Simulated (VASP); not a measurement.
Set up this calculation in VASP 6.6.1, as the native input.

```yaml
Task: single point
Functional: PBEsol
Potentials_or_basis: VASP PAW PBE potentials, release 64 (Ag, B)
Cutoff: 520 eV
k_mesh: 10 × 10 × 8
Occupations: fermi-dirac, width 0.05 eV
Spin: no spin polarisation
Dipole_correction: no
Further_INCAR_settings: ALGO = Normal; EDIFF = 1e-06; NBANDS = 16
```

The structure of AgB2 lies in POSCAR:

```
AgB2
1.0
    2.9633768312      0.0000000000      0.0000000000
   -1.4816884156      2.5663596168      0.0000000000
    0.0000000000      0.0000000000      3.8498671344
Ag B
1 2
Direct
    0.0000000000      0.0000000000      0.0000000000
    0.6666666667      0.3333333333      0.5000000000
    0.3333333333      0.6666666667      0.5000000000
```

One way to write it, as run:

INCAR

```
PREC     = Accurate       # precision mode
ENCUT    = 520            # plane-wave cutoff, eV
EDIFF    = 1E-6           # SCF threshold, eV
ISMEAR   = -1             # smearing method
SIGMA    = 0.05           # smearing width, eV
LREAL    = False          # projectors in reciprocal space
LASPH    = True           # aspherical terms in the spheres
NELM     = 100            # most SCF steps
ALGO     = Normal         # electronic algorithm
ISIF     = 2              # what is computed and relaxed
LWAVE    = False          # write WAVECAR
LCHARG   = False          # write CHGCAR
GGA      = PS             # functional
NBANDS   = 16             # bands
```

KPOINTS

```
Automatic mesh
0
Gamma
  10 10 8
```

Potentials or basis: VASP PAW PBE potentials, release 64 (Ag, B).

Launch:

```bash
$ cat potpaw_PBE.64/Ag/POTCAR potpaw_PBE.64/B/POTCAR > POTCAR
$ mpirun -np 1 vasp_std > vasp.out
```

It gave:

```json
{
 "Pressure": "9.9 GPa",
 "Band gap on the k mesh": "zero (an odd number of electrons rules out a gap without spin polarisation)"
}
```

Caveat: the cell stands under pressure; the PAW data sets were made with another functional, which shifts forces and pressure a little; an odd number of electrons without spin polarisation forces a metal; a magnetic or distorted state may lie lower.

Run time: 14 s on 1 thread of Intel Xeon 8481C (shared host), peak memory 0.17 GiB.
